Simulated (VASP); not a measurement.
Set up this calculation in VASP 6.6.1, as the native input.

```yaml
Task: single point
Functional: PBE
Potentials_or_basis: VASP PAW PBE potentials, release 64 (Ta_pv)
Cutoff: 520 eV
k_mesh: 1 × 1 × 13
Occupations: gaussian, width 0.05 eV
Spin: collinear spin
Starting_moments: "[1.5, 1.5] μB"
Dipole_correction: no
Further_INCAR_settings: ALGO = Normal; EDIFF = 1e-07; NBANDS = 22
```

The structure of Ta lies in POSCAR:

```
Ta
1.0
    9.0000000000      0.0000000000      0.0000000000
    0.0000000000      9.3000000000      0.0000000000
    0.0000000000      0.0000000000      5.1734810491
Ta
2
Direct
    0.5000000000      0.5000000000      0.0000000000
    0.5000000000      0.5000000000      0.4650000000
```

These files were run (other wordings do the same):

INCAR

```
SYSTEM = Ta
ALGO = Normal
EDIFF = 1E-7
ENCUT = 520
GGA = PE
ISIF = 2
ISMEAR = 0
ISPIN = 2
LASPH = .TRUE.
LCHARG = .FALSE.
LMAXMIX = 4
LORBIT = 11
LREAL = .FALSE.
LWAVE = .FALSE.
MAGMOM = 1.5 1.5
NBANDS = 22
NELM = 150
PREC = Accurate
SIGMA = 0.05
```

KPOINTS

```
k-points
0
G
  1 1 13
  0 0 0
```

Potentials or basis: VASP PAW PBE potentials, release 64 (Ta_pv).

Run with:

```console
$ cat potpaw_PBE.64/Ta_pv/POTCAR > POTCAR
$ mpirun -np 1 vasp_std > vasp.out
```

Results of the run:

```json
{"Largest force": "1.764 eV/Å", "Band gap on the k mesh": "zero (filled and empty bands overlap)", "Net moment": "2.00 μB per cell", "Site moments": "Ta +0.63 μB", "Valence electrons inside the program's atomic spheres": "Ta 8.83"}
```

Caveat: spin-orbit coupling is left out, which moves the levels of the heavy elements.

Run time: 110 s on 1 thread of Intel(R) Xeon(R) 6975P-C (Granite Rapids), with other jobs on the host, peak memory 0.62 GiB.
